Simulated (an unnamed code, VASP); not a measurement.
**One calculation of Rb4O, two programs**

Contents of INCAR:

```
SYSTEM = Rb4O
PREC = Accurate
ENCUT = 600
EDIFF = 1E-6
ISMEAR = 0
SIGMA = 0.1
LREAL = .False.
LASPH = .True.
NELM = 100
ALGO = Normal
ISIF = 3
LWAVE = .False.
LCHARG = .False.
GGA = PE
IBRION = 2
NSW = 90
EDIFFG = -0.04
```

The input KPOINTS:

```
regular mesh
0
Gamma
  4 4 4
  0 0 0
```

Contents of POSCAR:

```
Rb4O
1.0
   -3.7189629200      3.7189629200      3.7189629200
    3.7189629200     -3.7189629200      3.7189629200
    3.7189629200      3.7189629200     -3.7189629200
Rb O
4 1
Direct
    0.0000000000      0.6305807800      0.0000000000
    0.3694192200      0.3694192200      0.3694192200
    0.0000000000      0.0000000000      0.6305807800
    0.6305807800      0.0000000000      0.0000000000
    0.0000000000      0.0000000000      0.0000000000
```

Input for the unnamed code:

```yaml
crystal:
  lattice:
    - [-3.71896292, 3.71896292, 3.71896292]
    - [3.71896292, -3.71896292, 3.71896292]
    - [3.71896292, 3.71896292, -3.71896292]
  atoms:
    - { symbol: Rb, position: [0.0, 0.63058078, 0.0] }
    - { symbol: Rb, position: [0.36941922, 0.36941922, 0.36941922] }
    - { symbol: Rb, position: [0.0, 0.0, 0.63058078] }
    - { symbol: Rb, position: [0.63058078, 0.0, 0.0] }
    - { symbol: O, position: [0.0, 0.0, 0.0] }
basis:
  ecutwfc: 420
kpoints:
  mp_grid: { grid: [4, 4, 4] }
hamiltonian:
  xc: pbe
scf:
  occupations: { method: gaussian, width: 0.1 }
  lower_state_search: "off"
output:
  forces: true
  stress: true
  eigenvalues: true
relax:
  adjacent_minimum: "off"
  f_tol: 0.04
  max_steps: 70
  cell: { stress_tol: 0.4 }
```

Change from the starting cell: species swapped into the GeF4 type (I-43m, No. 217).

Alike in both runs: task relaxation of cell and atoms; functional PBE; k mesh 4 × 4 × 4; occupations gaussian, width 0.1 eV; no spin polarisation.

```csv
,VASP,unnamed code
version,VASP 6.6.1,unnamed code
potentials or method,"VASP PAW PBE potentials, release 64 (Rb_sv, O), cutoff 600 eV","scalar-relativistic, plane waves, PAW"
valence electrons in the cell,42,42
```

|  | VASP | unnamed code | unnamed code less VASP |
| --- | --- | --- | --- |
| gap on the k mesh at the Fermi level, each at its own relaxed structure (eV) | none | none | - |
| relaxed volume (Å³/atom) | 65.13 | 65.53 | +0.400 |
| relaxed cell length with the largest relative difference (Å) | 7.507 | 7.522 | +0.0153 |

A gap of «none» marks a metal or a gap that the smearing closes.

Noted on VASP's run: the volume moved by over 15 %.

Time and hardware:

- unnamed code: 63 s of wall time on 1 thread of an Arm Neoverse N1, started by `dft run input.yaml --threads 1 --pin off --max-ram 2560MiB --backend cpu --events-out ev --progress --plain --runs-dir out`.

Each run was timed once on a host shared with other jobs, which can slow it. The unnamed code's time covers its whole relaxation, of 7 steps. The unnamed code was a development build.
